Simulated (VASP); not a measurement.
# GaP in VASP: notebook, part 2 of 2

VASP 6.6.1. The steps go on from the part before.

### Step 5. Single point, LDA

This run uses another cell than the first one.

File INCAR:

```
SYSTEM = GaP
PREC = Accurate ; ENCUT = 400
EDIFF = 1E-6 ; ISMEAR = 0
SIGMA = 0.02 ; LREAL = .FALSE.
LASPH = .TRUE. ; NELM = 120
ALGO = Normal ; ISIF = 2
LWAVE = .FALSE. ; LCHARG = .FALSE.
LDIPOL = .TRUE. ; IDIPOL = 3
DIPOL = 0.5 0.5 0.500 ; GGA = CA
NBANDS = 16 ; GGA_COMPAT = .FALSE.
NELMDL = -8
```

File KPOINTS:

```
Automatic mesh
0
G
  9 9 1
  0 0 0
```

File POSCAR:

```
GaP
1.0
    3.9300000000      0.0000000000      0.0000000000
   -1.9650000000      3.4034798369      0.0000000000
    0.0000000000      0.0000000000     28.0000000000
Ga P
1 1
Direct
    0.3333333333      0.6666666667      0.5025535714
    0.6666666667      0.3333333333      0.4974464286
```

Potentials or basis: VASP PAW LDA potentials, release 64 (Ga_d, P).

Launch:

```console
$ cat potpaw_LDA.64/Ga_d/POTCAR potpaw_LDA.64/P/POTCAR > POTCAR
$ mpirun -np 1 vasp_std > vasp.out
```

OUTCAR:

```text
SYSTEM = GaP
   PREC = Accurate
   ENCUT = 400
   EDIFF = 1E-6
   ISMEAR = 0
   LREAL = .FALSE.
   LASPH = .TRUE.
   NELM = 120
   ISIF = 2
   GGA = CA
   NELMDL = -8

 ion  position               nearest neighbor table
   1  0.333  0.667  0.503-   2 2.27   2 2.27   2 2.27
   2  0.667  0.333  0.497-   1 2.27   1 2.27   1 2.27

  LATTYP: Found a hexagonal cell.
 ALAT       =     3.9300000000
 C/A-ratio  =     7.1246819338

  Lattice vectors:

 A1 = (   3.9300000000,   0.0000000000,   0.0000000000)
 A2 = (  -1.9650000000,   3.4034798369,   0.0000000000)
 A3 = (   0.0000000000,   0.0000000000,  28.0000000000)

Analysis of symmetry for initial positions (statically):
=====================================================================
 Subroutine PRICEL returns:
 Original cell was already a primitive cell.

 Routine SETGRP: Setting up the symmetry group for a
 hexagonal supercell.

 Subroutine GETGRP returns: Found  6 space group operations
 (whereof  6 operations were pure point group operations)
 out of a pool of 24 trial point group operations.

The static configuration has the point symmetry C_3v.

Analysis of symmetry for dynamics (positions and initial velocities):
=====================================================================
 Subroutine PRICEL returns:
 Original cell was already a primitive cell.

 Routine SETGRP: Setting up the symmetry group for a
 hexagonal supercell.

 Subroutine GETGRP returns: Found  6 space group operations
 (whereof  6 operations were pure point group operations)
 out of a pool of 24 trial point group operations.

The dynamic configuration has the point symmetry C_3v.

 Subroutine INISYM returns: Found  6 space group operations
 (whereof  6 operations are pure point group operations),
 and found     1 'primitive' translations

----------------------------------------------------------------------------------------

                                     Primitive cell

  volume of cell :     374.5189

  direct lattice vectors                    reciprocal lattice vectors
     3.930000000  0.000000000  0.000000000     0.254452926  0.146908465  0.000000000
    -1.965000000  3.403479837  0.000000000     0.000000000  0.293816931  0.000000000
     0.000000000  0.000000000 28.000000000     0.000000000  0.000000000  0.035714286

  length of vectors
     3.930000000  3.930000000 28.000000000     0.293816931  0.293816931  0.035714286

  position of ions in fractional coordinates (direct lattice)
     0.333333333  0.666666667  0.502553571
     0.666666667  0.333333333  0.497446429

  ion indices of the primitive-cell ions
   primitive index   ion index
                 1           1
                 2           2

----------------------------------------------------------------------------------------

 KPOINTS: Automatic mesh

Automatic generation of k-mesh.
 Grid dimensions read from file:
 generate k-points for:    9    9    1

 Generating k-lattice:

[... 21 lines left out ...]
  0.333333  0.000000  0.000000      6.000000
  0.444444  0.000000  0.000000      6.000000
  0.111111  0.111111  0.000000      6.000000
  0.222222  0.111111  0.000000     12.000000
  0.333333  0.111111  0.000000     12.000000
  0.444444  0.111111  0.000000      6.000000
  0.222222  0.222222  0.000000      6.000000
  0.333333  0.222222  0.000000     12.000000
  0.333333  0.333333  0.000000      2.000000
   k-points           NKPTS =     12   k-points in BZ     NKDIM =     12   number of bands    NBANDS=     16
   number of dos      NEDOS =    301   number of ions     NIONS =      2
   total plane-waves  NPLWV = 150528
   dimension x,y,z NGX =    28 NGY =   28 NGZ =  192
   dimension x,y,z NGXF=    56 NGYF=   56 NGZF=  384
   ions per type =               1   1
   NGX,Y,Z   is equivalent  to a cutoff of  11.84, 11.84, 11.40 a.u.
   NGXF,Y,Z  is equivalent  to a cutoff of  23.69, 23.69, 22.80 a.u.
 SYSTEM =  GaP
   PREC   = accura    normal or accurate (medium, high low for compatibility)
   ISTART =      0    job   : 0-new  1-cont  2-samecut
   ICHARG =      2    charge: 1-file 2-atom 10-const
   ISPIN  =      1    spin polarized calculation?
   LNONCOLLINEAR =      F non collinear calculations
   LSORBIT =      F    spin-orbit coupling
   LASPH  =      T    aspherical Exc in radial PAW
   ENCUT  =  400.0 eV  29.40 Ry    5.42 a.u.   6.41  6.41 45.66*2*pi/ulx,y,z
   NELM   =    120;   NELMIN=  2; NELMDL= -8     # of ELM steps
   EDIFF  = 0.1E-05   stopping-criterion for ELM
   LREAL  =      F    real-space projection
   EDIFFG = 0.1E-04   stopping-criterion for IOM
   NSW    =      0    number of steps for IOM
   IBRION =     -1    ionic relax: 0-MD 1-quasi-New 2-CG
   NFREE  =      0    steps in history (QN), initial steepest desc. (CG)
   ISIF   =      2    stress and relaxation
   ISYM   =      2    0-nonsym 1-usesym 2-fastsym
   POTIM  = 0.5000    time-step for ionic-motion
   TEBEG  =    0.0;   TEEND  =   0.0 temperature during run
   PSTRESS=    0.0 pullay stress
   NELECT =      18.0000    total number of electrons
   NUPDOWN=      -1.0000    fix difference up-down
   EMIN   =  10.00;   EMAX   =-10.00  energy-range for DOS
   EFERMI =   0.00;   METHOD = LEGACY
   ISMEAR =     0;   SIGMA  =   0.02  broadening in eV -4-tet -1-fermi 0-gaus
   EFERMI_NEDOS =   21; number of points for ismear=-14 and -15
   IALGO  =     38    algorithm
   IMIX   =      4    mixing-type and parameters
     AMIX     =   0.40;   BMIX     =  1.00
     AMIX_MAG =   1.60;   BMIX_MAG =  1.00
  volume/ion in A,a.u.               =     187.26      1263.69
  Fermi-wavevector in a.u.,A,eV,Ry     =   0.595216  1.124795  4.820296  0.354282
  Thomas-Fermi vector in A             =   1.645095
   LORBIT       =      0    0 simple, 1 ext, 2 COOP (PROOUT), +10 PAW based schemes
   GGA     = CA    functional components
   LHFCALC =     F    Hartree Fock is set to
   AEXX    =    0.0000 exact exchange contribution
   IVDW    =     0    specifies the selected vdW correction
   LEPSILON=     F    determine dielectric tensor
   LRPA    =     F    only Hartree local field effects (RPA)
 non-spin polarized calculation
 Gauss-broadening in eV      SIGMA  =   0.02
  energy-cutoff  :      400.00
  volume of cell :      374.52
 maximum number of plane-waves:      6865
 NGX is ok and might be reduce to    28
   NGX = 13   NGY = 13   NGZ = 91

 dipolmoment           0.000000      0.000000      0.000001 electrons x Angstroem

 number of electron      18.0000007 magnetization

 dipolmoment           0.000000      0.000000     -0.019855 electrons x Angstroem

 Free energy of the ion-electron system (eV)
  ---------------------------------------------------
  ext. energy  EPLUGINS =         0.00000000
  ---------------------------------------------------
  free energy    TOTEN  =        -9.26201318 eV

  energy without entropy =       -9.26201318  energy(sigma->0) =       -9.26201318

 E-fermi :  -4.3916     XC(G=0):  -1.5911

 val. band max:       -4.4905963872   @ k =   0.3333   0.3333   0.0000
 cond. band min:      -3.4906444757   @ k =   0.0000   0.0000   0.0000
 fundamental gap:      0.9999519115
 Fermi energy:        -4.3915781224

 k-point     1 :       0.0000    0.0000    0.0000
  band No.  band energies     occupation
      1     -19.4232      2.00000
      2     -19.3041      2.00000
      3     -19.3041      2.00000
      4     -19.2371      2.00000
      5     -19.2371      2.00000
      6     -15.6440      2.00000
[... 205 lines left out ...]
      3     -19.2620      2.00000
      4     -19.2514      2.00000
      5     -19.2421      2.00000
      6     -13.6439      2.00000
[... 8 lines left out ...]
     15       3.5597      0.00000
     16       4.1768      0.00000

------------------------ aborting loop because EDIFF is reached ----------------------------------------

 vacuum level on the upper side and lower side of the slab       (xc-potential included)        -0.141         0.122

  FORCE on cell =-STRESS in cart. coord.  units (eV):
  Direction    XX          YY          ZZ          XY          YZ          ZX
  --------------------------------------------------------------------------------------
  -------------------------------------------------------------------------------------
  Total       -1.9043221     -1.9043221     -0.0528508      0.0000000      0.0000000      0.0000000
  in kB       -8.1466158     -8.1466158     -0.2260936      0.0000000      0.0000000      0.0000000
  external PRESSURE =      -5.5064417 kB  Pullay stress =       0.0000000 kB

 VOLUME and BASIS-vectors are now :
 -----------------------------------------------------------------------------
  energy-cutoff  :      400.00
  volume of cell :      374.52
      direct lattice vectors                 reciprocal lattice vectors
     3.930000000  0.000000000  0.000000000     0.254452926  0.146908465  0.000000000
    -1.965000000  3.403479837  0.000000000     0.000000000  0.293816931  0.000000000
     0.000000000  0.000000000 28.000000000     0.000000000  0.000000000  0.035714286

 POSITION                                       TOTAL-FORCE (eV/Angst)
 -----------------------------------------------------------------------------------
     -0.00000      2.26899     14.07150        -0.000000     -0.000000      0.022512
      1.96500      1.13449     13.92850         0.000000      0.000000     -0.022512
 -----------------------------------------------------------------------------------
    total drift:                                0.000000     -0.000001      0.000181

  FREE ENERGIE OF THE ION-ELECTRON SYSTEM (eV)
  ---------------------------------------------------
  free  energy   TOTEN  =        -9.2620131804 eV

  energy  without entropy=       -9.2620131804  energy(sigma->0) =       -9.26201318

 vacuum level on the upper side and lower side of the slab         0.923         1.192
```

OSZICAR:

```text
N       E                     dE             d eps       ncg     rms          rms(c)
DAV:   1     0.707191962176E+02    0.70719E+02   -0.63805E+03   480   0.648E+02
DAV:   2    -0.253914769489E+01   -0.73258E+02   -0.71160E+02   488   0.157E+02
DAV:   3    -0.947628613869E+01   -0.69371E+01   -0.69003E+01   504   0.495E+01
[... 18 lines left out ...]
DAV:  22    -0.926200122649E+01   -0.13051E-04   -0.45081E-07   368   0.206E-03    0.625E-04
DAV:  23    -0.926200876882E+01   -0.75423E-05   -0.29258E-07   384   0.174E-03    0.987E-04
DAV:  24    -0.926201147620E+01   -0.27074E-05   -0.53413E-08   400   0.115E-03    0.298E-04
DAV:  25    -0.926201273370E+01   -0.12575E-05   -0.25243E-08   392   0.655E-04    0.321E-04
DAV:  26    -0.926201318042E+01   -0.44672E-06   -0.34732E-09   416   0.370E-04
   1 F= -.92620132E+01 E0= -.92620132E+01  d E =-.630627E-14
```

stdout:

```text
POSCAR found type information on POSCAR GaP
 POSCAR found :  2 types and       2 ions
 scaLAPACK will be used
 LDA part: xc-table for (Slater(with rela. corr.)+CA(PZ))
 , standard interpolation
 POSCAR, INCAR and KPOINTS ok, starting setup
 FFT: planning ... GRIDC
 FFT: planning ... GRID_SOFT
 FFT: planning ... GRID
 WAVECAR not read
 entering main loop
```

Wall time 1.8 min (1 thread of Intel Xeon 8481C, shared host); peak memory 0.31 GiB.

Results:

| Item | Value |
| --- | --- |
| Free energy | -9.2620 eV |
| Largest force | 0.023 eV/Å |
| Band gap on the k mesh | 1.00 eV (least direct gap 1.82 eV) |

Forces on the atoms (eV/Å):
```
Ga   0.000  0.000  0.023
P    0.000  0.000 -0.023
```

### Step 6. Overview

| cell | gap on the mesh (eV) | largest force (eV/Å) |
| --- | --- | --- |
| a = 3.832, b = 3.832, c = 28.000 Å, angles 90.0, 90.0, 120.0°, 2 atoms, atomic positions A | 1.78 | 0.05 |
| a = 3.783, b = 3.783, c = 28.000 Å, angles 90.0, 90.0, 120.0°, 2 atoms, atomic positions A | 2.11 | 0.11 |
| a = 3.635, b = 3.635, c = 28.000 Å, angles 90.0, 90.0, 120.0°, 2 atoms, atomic positions B | 0.02 | 2.10 |
| a = 3.930, b = 3.930, c = 28.000 Å, angles 90.0, 90.0, 120.0°, 2 atoms, atomic positions C | 1.00 | 0.02 |

Alike in all rows: task single point; level LDA; potentials or basis VASP PAW LDA potentials, release 64 (Ga_d, P); no spin polarisation; k mesh 9 × 9 × 1; cutoff (eV) 400; smearing gaussian 0.02 eV.

Caveats: semilocal functionals underestimate gaps, and a narrow one can read as zero (at least some runs).

Total energies depend on the potentials used, so only differences within one code and one set of settings carry meaning.
